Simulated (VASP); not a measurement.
# CdCuH4 (P4/mmm) in VASP: single point with PBE

Aim: the single point of CdCuH4 with PBE.

Everything below comes from runs of VASP 6.6.1. Logs are shortened: lines on timing, memory, paths and dates and some standing lists are left out, and cuts for length are marked.

## 1. The cell of the first run

Symmetry: P4/mmm, No. 123, tetragonal system. The conventional cell has a = 3.949 Å, b = 3.949 Å, c = 6.209 Å, α = 90.00°, β = 90.00°, γ = 90.00°. Within 4.0 Å of Cd (site symmetry 4/mmm) lie 16 H at 3.00 to 3.68 Å and 4 Cd at 3.95 Å. Cu (site symmetry 4/mmm) has 6 H at 1.97 to 1.99 Å within 2.6 Å. Within 2.6 Å of H (site symmetry 4mm) lie 1 Cu at 1.99 Å and 1 H at 2.22 Å. Within 2.6 Å of H (site symmetry mmm) lie 2 Cu at 1.97 Å.

## 2. Single point, PBE

Contents of INCAR:

```
SYSTEM = CdCuH4
ALGO     = Normal         ! electronic algorithm
EDIFF    = 1E-6           ! SCF threshold, eV
ENCUT    = 600            ! plane-wave cutoff, eV
GGA      = PE             ! functional
GGA_COMPAT= .FALSE.      
ISIF     = 2              ! what is computed and relaxed
ISMEAR   = 0              ! smearing method
LASPH    = .TRUE.         ! aspherical terms in the spheres
LCHARG   = .TRUE.         ! write CHGCAR
LELF     = .TRUE.         ! ELF
LREAL    = .FALSE.        ! projectors in reciprocal space
LVHAR    = .TRUE.       
LWAVE    = .FALSE.        ! write WAVECAR
NBANDS   = 22             ! bands
NELM     = 120            ! most SCF steps
PREC     = Accurate       ! precision mode
SIGMA    = 0.1            ! smearing width, eV
```

Contents of KPOINTS:

```
k-points
0
G
  4 4 4
  0 0 0
```

Contents of POSCAR:

```
CdCuH4
1.0
    3.9489720000      0.0000000000      0.0000000000
    0.0000000000      3.9489720000      0.0000000000
    0.0000000000      0.0000000000      6.2094681300
Cd Cu H
1 1 4
Direct
    0.5000000000      0.5000000000      0.5000000000
    0.0000000000      0.0000000000      0.0000000000
    0.0000000000      0.0000000000      0.6788081900
    0.5000000000      0.0000000000      0.0000000000
    0.0000000000      0.5000000000      0.0000000000
    0.0000000000      0.0000000000      0.3211918100
```

Potentials or basis: VASP PAW PBE potentials, release 64 (Cd, Cu, H).

Started as:

```bash
$ cat potpaw_PBE.64/Cd/POTCAR potpaw_PBE.64/Cu/POTCAR potpaw_PBE.64/H/POTCAR > POTCAR
$ mpirun -np 1 vasp_std > vasp.out
```

OUTCAR:

```text
SYSTEM = CdCuH4
   EDIFF = 1E-6
   ENCUT = 600
   GGA = PE
   ISIF = 2
   ISMEAR = 0
   LASPH = .TRUE.
   LREAL = .FALSE.
   NELM = 120
   PREC = Accurate

 ion  position               nearest neighbor table
   1  0.500  0.500  0.500-
   2  0.000  0.000  0.000-
   3  0.000  0.000  0.679-
   4  0.500  0.000  0.000-
   5  0.000  0.500  0.000-
   6  0.000  0.000  0.321-

  LATTYP: Found a simple tetragonal cell.
 ALAT       =     3.9489720000
 C/A-ratio  =     1.5724264771

  Lattice vectors:

 A1 = (   3.9489720000,   0.0000000000,   0.0000000000)
 A2 = (   0.0000000000,   3.9489720000,   0.0000000000)
 A3 = (   0.0000000000,   0.0000000000,   6.2094681300)

Analysis of symmetry for initial positions (statically):
=====================================================================
 Subroutine PRICEL returns:
 Original cell was already a primitive cell.

 Routine SETGRP: Setting up the symmetry group for a
 simple tetragonal supercell.

 Subroutine GETGRP returns: Found 16 space group operations
 (whereof 16 operations were pure point group operations)
 out of a pool of 16 trial point group operations.

The static configuration has the point symmetry D_4h.

Analysis of symmetry for dynamics (positions and initial velocities):
=====================================================================
 Subroutine PRICEL returns:
 Original cell was already a primitive cell.

 Routine SETGRP: Setting up the symmetry group for a
 simple tetragonal supercell.

 Subroutine GETGRP returns: Found 16 space group operations
 (whereof 16 operations were pure point group operations)
 out of a pool of 16 trial point group operations.

The dynamic configuration has the point symmetry D_4h.

 Subroutine INISYM returns: Found 16 space group operations
 (whereof 16 operations are pure point group operations),
 and found     1 'primitive' translations

----------------------------------------------------------------------------------------

                                     Primitive cell

  volume of cell :      96.8328

  direct lattice vectors                    reciprocal lattice vectors
     3.948972000  0.000000000  0.000000000     0.253230461  0.000000000  0.000000000
     0.000000000  3.948972000  0.000000000     0.000000000  0.253230461  0.000000000
     0.000000000  0.000000000  6.209468130     0.000000000  0.000000000  0.161044389

  length of vectors
     3.948972000  3.948972000  6.209468130     0.253230461  0.253230461  0.161044389

  position of ions in fractional coordinates (direct lattice)
     0.500000000  0.500000000  0.500000000
     0.000000000  0.000000000  0.000000000
     0.000000000  0.000000000  0.678808190
     0.500000000  0.000000000  0.000000000
     0.000000000  0.500000000  0.000000000
     0.000000000  0.000000000  0.321191810

  ion indices of the primitive-cell ions
   primitive index   ion index
                 1           1
                 2           2
                 3           3
                 4           4
                 5           5
                 6           6

----------------------------------------------------------------------------------------

 KPOINTS: k-points

Automatic generation of k-mesh.
 Grid dimensions read from file:
 generate k-points for:    4    4    4

 Generating k-lattice:

  Cartesian coordinates                     Fractional coordinates (reciprocal lattice)
     0.063307615  0.000000000  0.000000000     0.250000000  0.000000000  0.000000000
     0.000000000  0.063307615  0.000000000     0.000000000  0.250000000  0.000000000
     0.000000000  0.000000000  0.040261097     0.000000000  0.000000000  0.250000000

  Length of vectors
     0.063307615  0.063307615  0.040261097

  Shift w.r.t. Gamma in fractional coordinates (k-lattice)
     0.000000000  0.000000000  0.000000000

 Subroutine IBZKPT returns following result:
 ===========================================

 Found     18 irreducible k-points:

 Following reciprocal coordinates:
            Coordinates               Weight
  0.000000  0.000000  0.000000      1.000000
  0.250000  0.000000  0.000000      4.000000
  0.500000  0.000000  0.000000      2.000000
  0.250000  0.250000  0.000000      4.000000
  0.500000  0.250000  0.000000      4.000000
  0.500000  0.500000  0.000000      1.000000
[... 10 lines left out ...]
  0.500000  0.250000  0.500000      4.000000
  0.500000  0.500000  0.500000      1.000000
   k-points           NKPTS =     18   k-points in BZ     NKDIM =     18   number of bands    NBANDS=     22
   number of dos      NEDOS =    301   number of ions     NIONS =      6
   total plane-waves  NPLWV =  51200
   dimension x,y,z NGX =    32 NGY =   32 NGZ =   50
   dimension x,y,z NGXF=    64 NGYF=   64 NGZF=  100
   ions per type =               1   1   4
   NGX,Y,Z   is equivalent  to a cutoff of  13.47, 13.47, 13.39 a.u.
   NGXF,Y,Z  is equivalent  to a cutoff of  26.94, 26.94, 26.77 a.u.
 SYSTEM =  CdCuH4
   PREC   = accura    normal or accurate (medium, high low for compatibility)
   ISTART =      0    job   : 0-new  1-cont  2-samecut
   ICHARG =      2    charge: 1-file 2-atom 10-const
   ISPIN  =      1    spin polarized calculation?
   LNONCOLLINEAR =      F non collinear calculations
   LSORBIT =      F    spin-orbit coupling
   LASPH  =      T    aspherical Exc in radial PAW
   ENCUT  =  600.0 eV  44.10 Ry    6.64 a.u.   7.89  7.89 12.40*2*pi/ulx,y,z
   NELM   =    120;   NELMIN=  2; NELMDL= -5     # of ELM steps
   EDIFF  = 0.1E-05   stopping-criterion for ELM
   LREAL  =      F    real-space projection
   EDIFFG = 0.1E-04   stopping-criterion for IOM
   NSW    =      0    number of steps for IOM
   IBRION =     -1    ionic relax: 0-MD 1-quasi-New 2-CG
   NFREE  =      0    steps in history (QN), initial steepest desc. (CG)
   ISIF   =      2    stress and relaxation
   ISYM   =      2    0-nonsym 1-usesym 2-fastsym
   POTIM  = 0.5000    time-step for ionic-motion
   TEBEG  =    0.0;   TEEND  =   0.0 temperature during run
   PSTRESS=    0.0 pullay stress
   NELECT =      27.0000    total number of electrons
   NUPDOWN=      -1.0000    fix difference up-down
   EMIN   =  10.00;   EMAX   =-10.00  energy-range for DOS
   EFERMI =   0.00;   METHOD = LEGACY
   ISMEAR =     0;   SIGMA  =   0.10  broadening in eV -4-tet -1-fermi 0-gaus
   EFERMI_NEDOS =   21; number of points for ismear=-14 and -15
   IALGO  =     38    algorithm
   IMIX   =      4    mixing-type and parameters
     AMIX     =   0.40;   BMIX     =  1.00
     AMIX_MAG =   1.60;   BMIX_MAG =  1.00
  volume/ion in A,a.u.               =      16.14       108.91
  Fermi-wavevector in a.u.,A,eV,Ry     =   1.069519  2.021098 15.563314  1.143871
  Thomas-Fermi vector in A             =   2.205201
   LORBIT       =      0    0 simple, 1 ext, 2 COOP (PROOUT), +10 PAW based schemes
   GGA     = PE    functional components
   LHFCALC =     F    Hartree Fock is set to
   AEXX    =    0.0000 exact exchange contribution
   IVDW    =     0    specifies the selected vdW correction
   LEPSILON=     F    determine dielectric tensor
   LRPA    =     F    only Hartree local field effects (RPA)
 non-spin polarized calculation
 Gauss-broadening in eV      SIGMA  =   0.10
  energy-cutoff  :      600.00
  volume of cell :       96.83
 maximum number of plane-waves:      3268
 NGX is ok and might be reduce to    32

 number of electron      27.0000025 magnetization

 Free energy of the ion-electron system (eV)
  ---------------------------------------------------
  ext. energy  EPLUGINS =         0.00000000
  ---------------------------------------------------
  free energy    TOTEN  =       -12.39848883 eV

  energy without entropy =      -12.36772465  energy(sigma->0) =      -12.38310674

 E-fermi :  -1.2824     XC(G=0):  -7.9460

 val. band max:       -1.2849892379   @ k =   0.2500   0.2500   0.5000
 cond. band min:      -1.2807327954   @ k =   0.0000   0.0000   0.2500
 fundamental gap:      0.0042564425
 Fermi energy:        -1.2824466690

 k-point     1 :       0.0000    0.0000    0.0000
  band No.  band energies     occupation
      1      -9.0577      2.00000
      2      -9.0094      2.00000
      3      -8.9113      2.00000
      4      -8.9113      2.00000
      5      -8.8822      2.00000
      6      -7.1673      2.00000
[... 14 lines left out ...]
     21       8.2586      0.00000
     22       8.7353      0.00000

 k-point     2 :       0.2500    0.0000    0.0000
  band No.  band energies     occupation
      1      -9.0261      2.00000
      2      -8.9549      2.00000
      3      -8.9504      2.00000
      4      -8.9089      2.00000
      5      -8.9080      2.00000
      6      -6.6651      2.00000
[... 14 lines left out ...]
     21       8.2525      0.00000
     22       8.5109      0.00000

 k-point     3 :       0.5000    0.0000    0.0000
  band No.  band energies     occupation
      1      -9.0118      2.00000
      2      -8.9885      2.00000
      3      -8.9354      2.00000
      4      -8.9048      2.00000
      5      -8.8853      2.00000
      6      -5.8589      2.00000
[... 14 lines left out ...]
     21       7.7897      0.00000
     22       8.1720      0.00000

 k-point     4 :       0.2500    0.2500    0.0000
  band No.  band energies     occupation
      1      -8.9655      2.00000
      2      -8.9485      2.00000
      3      -8.9476      2.00000
      4      -8.9420      2.00000
      5      -8.9375      2.00000
      6      -6.1396      2.00000
[... 14 lines left out ...]
     21       8.0531      0.00000
     22       9.0677      0.00000

 k-point     5 :       0.5000    0.2500    0.0000
  band No.  band energies     occupation
      1      -9.0066      2.00000
      2      -8.9763      2.00000
      3      -8.9413      2.00000
      4      -8.9347      2.00000
      5      -8.8715      2.00000
      6      -5.3290      2.00000
[... 14 lines left out ...]
     21       7.0049      0.00000
     22       8.3623      0.00000

 k-point     6 :       0.5000    0.5000    0.0000
  band No.  band energies     occupation
      1      -9.0718      2.00000
      2      -8.9641      2.00000
      3      -8.9641      2.00000
      4      -8.9011      2.00000
      5      -8.8274      2.00000
      6      -4.7711      2.00000
[... 14 lines left out ...]
     21       6.0872      0.00000
     22       6.0872      0.00000

 k-point     7 :       0.0000    0.0000    0.2500
  band No.  band energies     occupation
      1      -9.0575      2.00000
      2      -9.0079      2.00000
      3      -8.9114      2.00000
      4      -8.9114      2.00000
      5      -8.8821      2.00000
      6      -6.9603      2.00000
[... 174 lines left out ...]
      6      -6.0694      2.00000
[... 14 lines left out ...]
     21       7.0572      0.00000
     22       9.5968      0.00000

 k-point    15 :       0.5000    0.0000    0.5000
  band No.  band energies     occupation
      1      -9.0111      2.00000
      2      -8.9994      2.00000
      3      -8.9354      2.00000
      4      -8.9052      2.00000
      5      -8.8817      2.00000
      6      -5.4052      2.00000
[... 14 lines left out ...]
     21       6.9664      0.00000
     22       8.1140      0.00000

 k-point    16 :       0.2500    0.2500    0.5000
  band No.  band energies     occupation
      1      -8.9636      2.00000
      2      -8.9540      2.00000
      3      -8.9482      2.00000
      4      -8.9391      2.00000
      5      -8.9384      2.00000
      6      -5.5306      2.00000
[... 14 lines left out ...]
     21       8.1107      0.00000
     22       8.3760      0.00000

 k-point    17 :       0.5000    0.2500    0.5000
  band No.  band energies     occupation
      1      -9.0033      2.00000
      2      -8.9830      2.00000
      3      -8.9396      2.00000
      4      -8.9365      2.00000
      5      -8.8699      2.00000
      6      -4.8312      2.00000
[... 14 lines left out ...]
     21       7.5678      0.00000
     22       8.8035      0.00000

 k-point    18 :       0.5000    0.5000    0.5000
  band No.  band energies     occupation
      1      -9.0667      2.00000
      2      -8.9671      2.00000
      3      -8.9671      2.00000
      4      -8.8986      2.00000
      5      -8.8274      2.00000
      6      -4.3792      2.00000
[... 14 lines left out ...]
     21       8.1473      0.00000
     22       8.1473      0.00000

------------------------ aborting loop because EDIFF is reached ----------------------------------------

  FORCE on cell =-STRESS in cart. coord.  units (eV):
  Direction    XX          YY          ZZ          XY          YZ          ZX
  --------------------------------------------------------------------------------------
  -------------------------------------------------------------------------------------
  Total       -6.7998457     -6.7998457     -6.6150079      0.0000000     -0.0000000      0.0000000
  in kB     -112.5089642   -112.5089642   -109.4506731      0.0000000     -0.0000000      0.0000000
  external PRESSURE =    -111.4895339 kB  Pullay stress =       0.0000000 kB

 VOLUME and BASIS-vectors are now :
 -----------------------------------------------------------------------------
  energy-cutoff  :      600.00
  volume of cell :       96.83
      direct lattice vectors                 reciprocal lattice vectors
     3.948972000  0.000000000  0.000000000     0.253230461  0.000000000  0.000000000
     0.000000000  3.948972000  0.000000000     0.000000000  0.253230461  0.000000000
     0.000000000  0.000000000  6.209468130     0.000000000  0.000000000  0.161044389

 POSITION                                       TOTAL-FORCE (eV/Angst)
 -----------------------------------------------------------------------------------
      1.97449      1.97449      3.10473        -0.000000     -0.000000      0.000000
      0.00000      0.00000      0.00000        -0.000000     -0.000000      0.000000
      0.00000      0.00000      4.21504         0.000000      0.000000      1.015008
      1.97449      0.00000      0.00000        -0.000000     -0.000000      0.000000
      0.00000      1.97449      0.00000        -0.000000     -0.000000      0.000000
      0.00000      0.00000      1.99443        -0.000000      0.000000     -1.015008
 -----------------------------------------------------------------------------------
    total drift:                                0.000000      0.000000     -0.000000

  FREE ENERGIE OF THE ION-ELECTRON SYSTEM (eV)
  ---------------------------------------------------
  free  energy   TOTEN  =       -12.3984888263 eV

  energy  without entropy=      -12.3677246466  energy(sigma->0) =      -12.38310674
```

Run time: 65 s. Hardware: 1 thread of Intel Xeon (Emerald Rapids), shared host; peak memory 0.24 GiB.

Results:

```
Free energy            : -12.3985 eV
Pressure               : -11.1 GPa
Largest force          : 1.015 eV/Å
Band gap on the k mesh : zero (an odd number of electrons rules out a gap without spin polarisation)
```

Forces in eV/Å, atoms in the order of the input:
```
Cd   0.000  0.000  0.000
Cu   0.000  0.000  0.000
H    0.000  0.000  1.015
H    0.000  0.000  0.000
H    0.000  0.000  0.000
H    0.000  0.000 -1.015
```

Levels at points of the mesh, in eV from the Fermi level:
```tsv
k point	band 11	band 12	band 13	band 14	band 15	band 16	band 17	band 18
(0.00, 0.00, 0.00)	-2.21	-1.81	-1.62	2.00	2.12	5.50	5.50	5.53
(0.50, 0.00, 0.00)	-2.26	-2.18	-0.99	-0.45	-0.06	3.79	4.88	7.55
(0.50, 0.50, 0.00)	-1.97	-1.97	-1.66	-0.69	0.37	2.88	2.88	3.05
(0.00, 0.00, 0.50)	-2.31	-2.21	1.37	1.47	2.13	5.61	6.11	6.46
(0.50, 0.00, 0.50)	-2.30	-2.26	-2.05	-1.12	1.86	4.87	5.16	7.63
(0.50, 0.50, 0.50)	-2.17	-1.87	-1.87	-1.15	0.45	2.42	2.42	4.29
```

Caveat: the k points lie up to 0.40 Å⁻¹ apart, too coarse for converged energies and pressures of a metal; an odd number of electrons without spin polarisation forces a metal; a magnetic or distorted state may lie lower.
